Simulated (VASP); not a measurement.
Here is a VASP 6.6.1 calculation.

File INCAR:

```
SYSTEM = V
PREC = Accurate
ENCUT = 500
EDIFF = 1E-7
ISMEAR = -1
SIGMA = 0.05
LREAL = .FALSE.
LASPH = .TRUE.
NELM = 120
ALGO = Normal
ISIF = 3
LWAVE = .FALSE.
LCHARG = .FALSE.
GGA = PE
IBRION = 2
NSW = 32
EDIFFG = -0.005
PSTRESS = 2200.0
GGA_COMPAT = .FALSE.
NELMIN = 4
```

File KPOINTS:

```
regular mesh
0
G
  15 15 15
  0 0 0
```

The input POSCAR:

```
V
1.0
    0.0000000000      2.0690942289      2.0690942289
    2.0690942289      0.0000000000      2.0690942289
    2.0690942289      2.0690942289      0.0000000000
V
2
Direct
   -0.1250000000     -0.1250000000     -0.1250000000
    0.1250000000      0.1250000000      0.1250000000
```

Potentials or basis: VASP PAW PBE potentials, release 64 (V_sv).

Run with:

```sh
$ cat potpaw_PBE.64/V_sv/POTCAR > POTCAR
$ mpirun -np 1 vasp_std > vasp.out
```

Q: What does it give for the band gap on the k mesh?

A: Zero (bands 13 and 14 overlap by 2.61 eV).

Q: Estimate the relaxed volume.

A: 9.30 Å³/atom.

Q: Estimate the relaxed cell.

A: a = 2.974 Å, b = 2.974 Å, c = 2.974 Å, α = 60.00°, β = 60.00°, γ = 60.00°.

The path:
| step | energy change (eV) | largest force (eV/Å) | pressure (GPa) | volume (Å³) |
| --- | --- | --- | --- | --- |
| 1 | 0.0000 | 0.0000 | 267.06 | 17.72 |
| 2 | -6.2326 | 0.0000 | 55.40 | 25.26 |
| 3 | -1.5468 | 0.0000 | 212.83 | 18.75 |
| 4 | -1.3492 | 0.0000 | 219.78 | 18.61 |
| 5 | -1.3243 | 0.0000 | 220.66 | 18.59 |
| 6 | -1.3261 | 0.0000 | 220.61 | 18.59 |
| 7 | -1.3312 | 0.0000 | 220.42 | 18.59 |
| 8 | -1.3313 | 0.0000 | 220.42 | 18.59 |
| 9 | -1.3315 | 0.0000 | 220.41 | 18.59 |
| 10 | -1.3319 | 0.0000 | 220.40 | 18.59 |
| 11 | -1.3327 | 0.0000 | 220.37 | 18.59 |
| 12 | -1.3342 | 0.0000 | 220.32 | 18.60 |
| 13 | -1.3373 | 0.0000 | 220.23 | 18.60 |
| 14 | -1.3435 | 0.0000 | 219.99 | 18.60 |

Caveat: the cell is relaxed towards a set pressure, so the run minimises the enthalpy, not the energy; atoms lie so close that the PAW spheres overlap strongly, which falsifies energies and pressures.

Timing: the PBE cell relaxation behind this (2 atoms in its input) needed 3.7 min (wall time) on one MPI rank of Intel Xeon (Emerald Rapids). The host was shared with other jobs.
